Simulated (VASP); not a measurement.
Wanted: the native input for a VASP 6.6.1 run.

- Task: single point
- Functional: PBE
- Potentials or basis: VASP PAW PBE potentials, release 64 (Ba_sv, Ti_sv, O, N, H)
- Cutoff: 520 eV
- k mesh: 2 × 2 × 1
- Occupations: gaussian, width 0.05 eV
- Spin: collinear spin
- Starting moments: [0.0, 0.0, 0.0, 0.0, 0.0, 0.0, 0.28, 0.27, 0.27, 0.0, 0.0, 0.0, 0.0, 0.0, 0.0, 0.0, 0.0, 0.0] μB
- Dipole correction: no
- Further INCAR settings: LREAL = Auto; ALGO = Normal; EDIFF = 1e-06; NBANDS = 82

The structure of Ba3Ti3H2NO9 lies in POSCAR:

```
Ba3Ti3H2NO9
1.0
    5.6546840000      0.0000000000      0.0000000000
   -2.8273420000      4.8971000000      0.0000000000
    0.0000000000      0.0000000000     18.7216630000
Ba Ti O N H
3 3 9 1 2
Direct
    0.0000000000      0.0000000000      0.0534141118
    0.6670490945      0.3344773437      0.1697878014
    0.3346025188      0.6699191358      0.3030653313
    0.3333332993      0.6666665986      0.1113574152
    0.0000392629     -0.0002850667      0.2394570397
    0.6664009354      0.3324824896      0.3530878106
    0.4971000184      0.9942000368      0.0586894978
    0.0058000639      0.5029000837      0.0586894978
    0.4971000198      0.5029000837      0.0586894978
    0.1640906964      0.3283557616      0.1876106305
    0.6725169840      0.8369567703      0.1879334651
    0.1645600693      0.8368687591      0.1880406137
    0.8356512392      0.6735363787      0.3142419560
    0.3333647540      0.1727064998      0.3130545080
    0.8369299812      0.1723401605      0.3127221123
    0.6513366018      1.2884648057      0.4571105142
    0.5141819760      1.2985809969      0.4904018409
    0.7841824222      1.2602715893      0.4877239271
```

The input as run:

INCAR

```
  ALGO = Normal
  EDIFF = 1E-6
  ENCUT = 520
  GGA = PE
  ISIF = 2
  ISMEAR = 0
  ISPIN = 2
  LASPH = T
  LCHARG = T
  LELF = T
  LMAXMIX = 4
  LORBIT = 11
  LREAL = Auto
  LVHAR = T
  LWAVE = F
  MAGMOM = 0 0 0 0 0 0 0.28 0.27 0.27 0 0 0 0 0 0 0 0 0
  NBANDS = 82
  NELM = 150
  PREC = Accurate
  SIGMA = 0.05
```

KPOINTS

```
k-points
0
Gamma
  2 2 1
```

Potentials or basis: VASP PAW PBE potentials, release 64 (Ba_sv, Ti_sv, O, N, H).

Launch:

```sh
$ cat potpaw_PBE.64/Ba_sv/POTCAR potpaw_PBE.64/Ti_sv/POTCAR potpaw_PBE.64/O/POTCAR potpaw_PBE.64/N/POTCAR potpaw_PBE.64/H/POTCAR > POTCAR
$ mpirun -np 1 vasp_std > vasp.out
```

It gave:

- Largest force: 1.470 eV/Å
- Band gap on the k mesh: zero (filled and empty bands overlap)
- Net moment: 1.00 μB per cell
- Site moments: Ba -0.01, +0.00 (each value once); Ti -0.07, -0.00 (each value once); O +0.28, +0.27, +0.03, +0.02, +0.01, +0.00 (each value once); N +0.01; H -0.00 μB
- Valence electrons inside the program's atomic spheres: Ba 7.87, 8.00, 7.95; Ti 10.32, 10.29, 10.62; O 4.93, 5.03, 5.04 (each value once); N 3.90; H 0.72

Caveat: the k points lie up to 0.64 Å⁻¹ apart; there is no dipole correction, which matters where the two faces differ; spin-orbit coupling is left out, which moves the levels of the heavy elements; semilocal functionals often make such compounds metallic where correlation or magnetic order opens a gap, which also shifts bond lengths.

It took 16 min on 1 thread of Intel(R) Xeon(R) 6975P-C (Granite Rapids) (shared host), peak memory 0.9 GiB.
